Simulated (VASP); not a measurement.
Wanted: the native input for a VASP 6.6.1 run.

```yaml
Task: single point
Functional: PBE
Potentials_or_basis: VASP PAW PBE potentials, release 64 (Zr_sv, C)
Cutoff: 520 eV
k_mesh: 13 × 13 × 13
Occupations: fermi-dirac, width 0.1 eV
Spin: no spin polarisation
Dipole_correction: no
k_mesh_for_the_DOS: 20 × 20 × 20
Occupations_for_the_DOS: tetrahedron
Further_INCAR_settings: ALGO = Normal; EDIFF = 1e-06; NBANDS = 15
```

Crystal: ZrC.

```
Zr C
1.0
     0.00000    2.24571    2.24571
     2.24571    0.00000    2.24571
     2.24571    2.24571    0.00000
Zr C
1 1
Direct
  0.00000 0.00000 0.00000
  0.50000 0.50000 0.50000
```

These files were run (other wordings do the same):

POSCAR

```
ZrC
1.0
    0.0000000000      2.2457100000      2.2457100000
    2.2457100000      0.0000000000      2.2457100000
    2.2457100000      2.2457100000      0.0000000000
Zr C
1 1
Direct
    0.0000000000      0.0000000000      0.0000000000
    0.5000000000      0.5000000000      0.5000000000
```

INCAR.step1

```
PREC     = Accurate       # precision mode
ENCUT    = 520            # plane-wave cutoff, eV
EDIFF    = 1E-6           # SCF threshold, eV
ISMEAR   = -1             # smearing method
SIGMA    = 0.1            # smearing width, eV
LREAL    = False          # projectors in reciprocal space
LASPH    = True           # aspherical terms in the spheres
NELM     = 120            # most SCF steps
ALGO     = Normal         # electronic algorithm
ISIF     = 2              # what is computed and relaxed
LWAVE    = False          # write WAVECAR
LCHARG   = True           # write CHGCAR
LMAXMIX  = 4              # l up to which the mixer works
GGA      = PE             # functional
NBANDS   = 15             # bands
GGA_COMPAT= False        
NEDOS    = 2001           # points of the DOS
LORBIT   = 11             # projections on sites
```

KPOINTS.step1

```
Automatic mesh
0
Gamma
  13 13 13
```

INCAR.step2

```
PREC     = Accurate       # precision mode
ENCUT    = 520            # plane-wave cutoff, eV
EDIFF    = 1E-6           # SCF threshold, eV
ISMEAR   = -5             # smearing method
SIGMA    = 0.1            # smearing width, eV
LREAL    = False          # projectors in reciprocal space
LASPH    = True           # aspherical terms in the spheres
NELM     = 120            # most SCF steps
ALGO     = Normal         # electronic algorithm
ISIF     = 2              # what is computed and relaxed
LWAVE    = False          # write WAVECAR
LCHARG   = False          # write CHGCAR
LMAXMIX  = 4              # l up to which the mixer works
GGA      = PE             # functional
LORBIT   = 11             # projections on sites
NBANDS   = 15             # bands
NEDOS    = 1001           # points of the DOS
ICHARG   = 11             # starting density
GGA_COMPAT= False
```

KPOINTS.step2

```
Automatic mesh
0
Gamma
  20 20 20
```

Potentials or basis: VASP PAW PBE potentials, release 64 (Zr_sv, C).

The run is started by

```sh
$ cat potpaw_PBE.64/Zr_sv/POTCAR potpaw_PBE.64/C/POTCAR > POTCAR
$ cp INCAR.step1 INCAR
$ cp KPOINTS.step1 KPOINTS
$ mpirun -np 1 vasp_std > vasp.out
$ cp INCAR.step2 INCAR
$ cp KPOINTS.step2 KPOINTS
$ mpirun -np 1 vasp_std > vasp.out
```

Results of the run:

| Quantity | Value |
| --- | --- |
| Valence electrons inside the program's atomic spheres | Zr 10.12; C 2.46 |

Run time: 51 s on 1 thread of Intel Xeon 8481C (shared host), peak memory 0.21 GiB.
